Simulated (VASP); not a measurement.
# LaGaO3 (Pm-3m) in VASP: single point with LDA

Aim: the single point of LaGaO3 with LDA.

Program: VASP 6.6.1. These are calculated values, not measurements. Logs are shortened: lines on timing, memory, paths and dates and some standing lists are left out, and cuts for length are marked.

**1. The cell of the first run**

It takes space group Pm-3m (No. 221, cubic). Conventional cell: a = 3.828 Å, b = 3.828 Å, c = 3.828 Å, α = 90.00°, β = 90.00°, γ = 90.00°. La (site symmetry m-3m) has 12 O at 2.71 Å and 8 Ga at 3.32 Å within 3.6 Å. Within 2.5 Å of Ga (site symmetry m-3m) lie 6 O at 1.91 Å. Within 2.5 Å of O (site symmetry 4/mmm) lie 2 Ga at 1.91 Å.

**2. Single point, LDA**

Input file INCAR:

```
SYSTEM = LaGaO3
PREC = Accurate
ENCUT = 600
EDIFF = 1E-6
ISMEAR = 0
SIGMA = 0.02
LREAL = .FALSE.
LASPH = .TRUE.
NELM = 200
ALGO = Normal
ISIF = 2
LWAVE = .FALSE.
LCHARG = .FALSE.
NBANDS = 29
GGA_COMPAT = .FALSE.
LMAXMIX = 6
```

Input file KPOINTS:

```
Automatic mesh
0
G
  6 6 6
  0 0 0
```

Input file POSCAR:

```
LaGaO3
1.0
    3.8282992948      0.0000000000      0.0000000000
    0.0000000000      3.8282992948      0.0000000000
    0.0000000000      0.0000000000      3.8282992948
La Ga O
1 1 3
Direct
    0.0000000000      0.0000000000      0.0000000000
    0.5000000000      0.5000000000      0.5000000000
    0.5000000000      0.5000000000      0.0000000000
    0.0000000000      0.5000000000      0.5000000000
    0.5000000000      0.0000000000      0.5000000000
```

Potentials or basis: VASP PAW LDA potentials, release 64 (La, Ga_d, O).

Run with:

```
$ cat potpaw_LDA.64/La/POTCAR potpaw_LDA.64/Ga_d/POTCAR potpaw_LDA.64/O/POTCAR > POTCAR
$ mpirun -np 1 vasp_std > vasp.out
```

OUTCAR:

```text
SYSTEM = LaGaO3
   PREC = Accurate
   ENCUT = 600
   EDIFF = 1E-6
   ISMEAR = 0
   LREAL = .FALSE.
   LASPH = .TRUE.
   NELM = 200
   ISIF = 2

 ion  position               nearest neighbor table
   1  0.000  0.000  0.000-   3 2.71   4 2.71   5 2.71   4 2.71   5 2.71   3 2.71   4 2.71   4 2.71
                             3 2.71   5 2.71   5 2.71   3 2.71
   2  0.500  0.500  0.500-   3 1.91   4 1.91   5 1.91   3 1.91   5 1.91   4 1.91
   3  0.500  0.500  0.000-   2 1.91   2 1.91   1 2.71   1 2.71   1 2.71   1 2.71
   4  0.000  0.500  0.500-   2 1.91   2 1.91   1 2.71   1 2.71   1 2.71   1 2.71
   5  0.500  0.000  0.500-   2 1.91   2 1.91   1 2.71   1 2.71   1 2.71   1 2.71

  LATTYP: Found a simple cubic cell.
 ALAT       =     3.8282992948

  Lattice vectors:

 A1 = (   3.8282992948,   0.0000000000,   0.0000000000)
 A2 = (   0.0000000000,   3.8282992948,   0.0000000000)
 A3 = (   0.0000000000,   0.0000000000,   3.8282992948)

Analysis of symmetry for initial positions (statically):
=====================================================================
 Subroutine PRICEL returns:
 Original cell was already a primitive cell.

 Routine SETGRP: Setting up the symmetry group for a
 simple cubic supercell.

 Subroutine GETGRP returns: Found 48 space group operations
 (whereof 48 operations were pure point group operations)
 out of a pool of 48 trial point group operations.

The static configuration has the point symmetry O_h .

Analysis of symmetry for dynamics (positions and initial velocities):
=====================================================================
 Subroutine PRICEL returns:
 Original cell was already a primitive cell.

 Routine SETGRP: Setting up the symmetry group for a
 simple cubic supercell.

 Subroutine GETGRP returns: Found 48 space group operations
 (whereof 48 operations were pure point group operations)
 out of a pool of 48 trial point group operations.

The dynamic configuration has the point symmetry O_h .

 Subroutine INISYM returns: Found 48 space group operations
 (whereof 48 operations are pure point group operations),
 and found     1 'primitive' translations

----------------------------------------------------------------------------------------

                                     Primitive cell

  volume of cell :      56.1071

  direct lattice vectors                    reciprocal lattice vectors
     3.828299295  0.000000000  0.000000000     0.261212597  0.000000000  0.000000000
     0.000000000  3.828299295  0.000000000     0.000000000  0.261212597  0.000000000
     0.000000000  0.000000000  3.828299295     0.000000000  0.000000000  0.261212597

  length of vectors
     3.828299295  3.828299295  3.828299295     0.261212597  0.261212597  0.261212597

  position of ions in fractional coordinates (direct lattice)
     0.000000000  0.000000000  0.000000000
     0.500000000  0.500000000  0.500000000
     0.500000000  0.500000000  0.000000000
     0.000000000  0.500000000  0.500000000
     0.500000000  0.000000000  0.500000000

  ion indices of the primitive-cell ions
   primitive index   ion index
                 1           1
                 2           2
                 3           3
                 4           4
                 5           5

----------------------------------------------------------------------------------------

 KPOINTS: Automatic mesh

Automatic generation of k-mesh.
 Grid dimensions read from file:
 generate k-points for:    6    6    6

 Generating k-lattice:

  Cartesian coordinates                     Fractional coordinates (reciprocal lattice)
     0.043535433  0.000000000  0.000000000     0.166666667  0.000000000  0.000000000
     0.000000000  0.043535433  0.000000000     0.000000000  0.166666667  0.000000000
     0.000000000  0.000000000  0.043535433     0.000000000  0.000000000  0.166666667

  Length of vectors
     0.043535433  0.043535433  0.043535433

  Shift w.r.t. Gamma in fractional coordinates (k-lattice)
     0.000000000  0.000000000  0.000000000

 Subroutine IBZKPT returns following result:
 ===========================================

 Found     20 irreducible k-points:

 Following reciprocal coordinates:
            Coordinates               Weight
  0.000000  0.000000  0.000000      1.000000
  0.166667  0.000000  0.000000      6.000000
  0.333333  0.000000  0.000000      6.000000
  0.500000  0.000000  0.000000      3.000000
  0.166667  0.166667  0.000000     12.000000
  0.333333  0.166667  0.000000     24.000000
[... 12 lines left out ...]
  0.500000  0.500000  0.333333      6.000000
  0.500000  0.500000  0.500000      1.000000
   k-points           NKPTS =     20   k-points in BZ     NKDIM =     20   number of bands    NBANDS=     29
   number of dos      NEDOS =    301   number of ions     NIONS =      5
   total plane-waves  NPLWV =  32768
   dimension x,y,z NGX =    32 NGY =   32 NGZ =   32
   dimension x,y,z NGXF=    64 NGYF=   64 NGZF=   64
   ions per type =               1   1   3
   NGX,Y,Z   is equivalent  to a cutoff of  13.90, 13.90, 13.90 a.u.
   NGXF,Y,Z  is equivalent  to a cutoff of  27.79, 27.79, 27.79 a.u.
 SYSTEM =  LaGaO3
   PREC   = accura    normal or accurate (medium, high low for compatibility)
   ISTART =      0    job   : 0-new  1-cont  2-samecut
   ICHARG =      2    charge: 1-file 2-atom 10-const
   ISPIN  =      1    spin polarized calculation?
   LNONCOLLINEAR =      F non collinear calculations
   LSORBIT =      F    spin-orbit coupling
   LASPH  =      T    aspherical Exc in radial PAW
   ENCUT  =  600.0 eV  44.10 Ry    6.64 a.u.   7.65  7.65  7.65*2*pi/ulx,y,z
   NELM   =    200;   NELMIN=  2; NELMDL= -5     # of ELM steps
   EDIFF  = 0.1E-05   stopping-criterion for ELM
   LREAL  =      F    real-space projection
   EDIFFG = 0.1E-04   stopping-criterion for IOM
   NSW    =      0    number of steps for IOM
   IBRION =     -1    ionic relax: 0-MD 1-quasi-New 2-CG
   NFREE  =      0    steps in history (QN), initial steepest desc. (CG)
   ISIF   =      2    stress and relaxation
   ISYM   =      2    0-nonsym 1-usesym 2-fastsym
   POTIM  = 0.5000    time-step for ionic-motion
   TEBEG  =    0.0;   TEEND  =   0.0 temperature during run
   PSTRESS=    0.0 pullay stress
   NELECT =      42.0000    total number of electrons
   NUPDOWN=      -1.0000    fix difference up-down
   EMIN   =  10.00;   EMAX   =-10.00  energy-range for DOS
   EFERMI =   0.00;   METHOD = LEGACY
   ISMEAR =     0;   SIGMA  =   0.02  broadening in eV -4-tet -1-fermi 0-gaus
   EFERMI_NEDOS =   21; number of points for ismear=-14 and -15
   IALGO  =     38    algorithm
   IMIX   =      4    mixing-type and parameters
     AMIX     =   0.40;   BMIX     =  1.00
     AMIX_MAG =   1.60;   BMIX_MAG =  1.00
  volume/ion in A,a.u.               =      11.22        75.73
  Fermi-wavevector in a.u.,A,eV,Ry     =   1.486456  2.808994 30.062770  2.209551
  Thomas-Fermi vector in A             =   2.599740
   LORBIT       =      0    0 simple, 1 ext, 2 COOP (PROOUT), +10 PAW based schemes
   GGA     = CA    functional components
   LHFCALC =     F    Hartree Fock is set to
   AEXX    =    0.0000 exact exchange contribution
   IVDW    =     0    specifies the selected vdW correction
   LEPSILON=     F    determine dielectric tensor
   LRPA    =     F    only Hartree local field effects (RPA)
 non-spin polarized calculation
 Gauss-broadening in eV      SIGMA  =   0.02
  energy-cutoff  :      600.00
  volume of cell :       56.11
 maximum number of plane-waves:      1891
 NGX is ok and might be reduce to    32
   NGX = 15   NGY = 15   NGZ = 15

 number of electron      42.0000024 magnetization

 Free energy of the ion-electron system (eV)
  ---------------------------------------------------
  ext. energy  EPLUGINS =         0.00000000
  ---------------------------------------------------
  free energy    TOTEN  =       -40.22704542 eV

  energy without entropy =      -40.22704542  energy(sigma->0) =      -40.22704542

 E-fermi :   7.3943     XC(G=0): -12.5607

 val. band max:        7.2611904154   @ k =   0.5000   0.5000   0.5000
 cond. band min:      10.6073262583   @ k =   0.0000   0.0000   0.0000
 fundamental gap:      3.3461358429
 Fermi energy:         7.3942668593

 k-point     1 :       0.0000    0.0000    0.0000
  band No.  band energies     occupation
      1     -23.1040      2.00000
      2     -10.7918      2.00000
      3      -9.2308      2.00000
      4      -9.2308      2.00000
      5      -6.7144      2.00000
      6      -6.7144      2.00000
[... 21 lines left out ...]
     28      11.8110      0.00000
     29      12.0292      0.00000

 k-point     2 :       0.1667    0.0000    0.0000
  band No.  band energies     occupation
      1     -23.0828      2.00000
      2     -10.8541      2.00000
      3      -9.3279      2.00000
      4      -9.2179      2.00000
      5      -6.6847      2.00000
      6      -6.6847      2.00000
[... 21 lines left out ...]
     28      11.9463      0.00000
     29      11.9634      0.00000

 k-point     3 :       0.3333    0.0000    0.0000
  band No.  band energies     occupation
      1     -23.0398      2.00000
      2     -11.0611      2.00000
      3      -9.3116      2.00000
      4      -9.1920      2.00000
      5      -6.6252      2.00000
      6      -6.6252      2.00000
[... 21 lines left out ...]
     28      11.9046      0.00000
     29      12.8240      0.00000

 k-point     4 :       0.5000    0.0000    0.0000
  band No.  band energies     occupation
      1     -23.0180      2.00000
      2     -11.1892      2.00000
      3      -9.2262      2.00000
      4      -9.1789      2.00000
      5      -6.5956      2.00000
      6      -6.5956      2.00000
[... 469 lines left out ...]
     28      11.9260      0.00000
     29      13.5797      0.00000

 k-point    19 :       0.5000    0.5000    0.3333
  band No.  band energies     occupation
      1     -22.9007      2.00000
      2      -9.4879      2.00000
      3      -9.4879      2.00000
      4      -9.4421      2.00000
      5      -7.1588      2.00000
      6      -7.0212      2.00000
[... 21 lines left out ...]
     28      11.8709      0.00000
     29      12.9839      0.00000

 k-point    20 :       0.5000    0.5000    0.5000
  band No.  band energies     occupation
      1     -22.8852      2.00000
      2      -9.2625      2.00000
      3      -9.2625      2.00000
      4      -9.2625      2.00000
      5      -7.3686      2.00000
      6      -7.3686      2.00000
[... 21 lines left out ...]
     28      11.9614      0.00000
     29      12.5820      0.00000

------------------------ aborting loop because EDIFF is reached ----------------------------------------

  FORCE on cell =-STRESS in cart. coord.  units (eV):
  Direction    XX          YY          ZZ          XY          YZ          ZX
  --------------------------------------------------------------------------------------
  -------------------------------------------------------------------------------------
  Total        0.2755147      0.2755147      0.2755147     -0.0000000      0.0000000     -0.0000000
  in kB        7.8675175      7.8675175      7.8675175     -0.0000000      0.0000000     -0.0000000
  external PRESSURE =       7.8675175 kB  Pullay stress =       0.0000000 kB

 VOLUME and BASIS-vectors are now :
 -----------------------------------------------------------------------------
  energy-cutoff  :      600.00
  volume of cell :       56.11
      direct lattice vectors                 reciprocal lattice vectors
     3.828299295  0.000000000  0.000000000     0.261212597  0.000000000  0.000000000
     0.000000000  3.828299295  0.000000000     0.000000000  0.261212597  0.000000000
     0.000000000  0.000000000  3.828299295     0.000000000  0.000000000  0.261212597

 POSITION                                       TOTAL-FORCE (eV/Angst)
 -----------------------------------------------------------------------------------
      0.00000      0.00000      0.00000         0.000000      0.000000      0.000000
      1.91415      1.91415      1.91415         0.000000      0.000000      0.000000
      1.91415      1.91415      0.00000         0.000000      0.000000      0.000000
      0.00000      1.91415      1.91415         0.000000      0.000000      0.000000
      1.91415      0.00000      1.91415         0.000000      0.000000      0.000000
 -----------------------------------------------------------------------------------
    total drift:                                0.000000     -0.000000     -0.000000

  FREE ENERGIE OF THE ION-ELECTRON SYSTEM (eV)
  ---------------------------------------------------
  free  energy   TOTEN  =       -40.2270454226 eV

  energy  without entropy=      -40.2270454226  energy(sigma->0) =      -40.22704542
```

Wall time 33 s (1 thread of Intel Xeon 8481C, shared host); peak memory 0.19 GiB.

Results:

| Quantity | Value |
| --- | --- |
| Free energy | -40.2270 eV |
| Pressure | 0.8 GPa |
| Band gap on the k mesh | 3.35 eV (least direct gap 3.61 eV) |

Caveat: spin-orbit coupling is left out, which moves the levels of the heavy elements. A k mesh can miss the band edges.
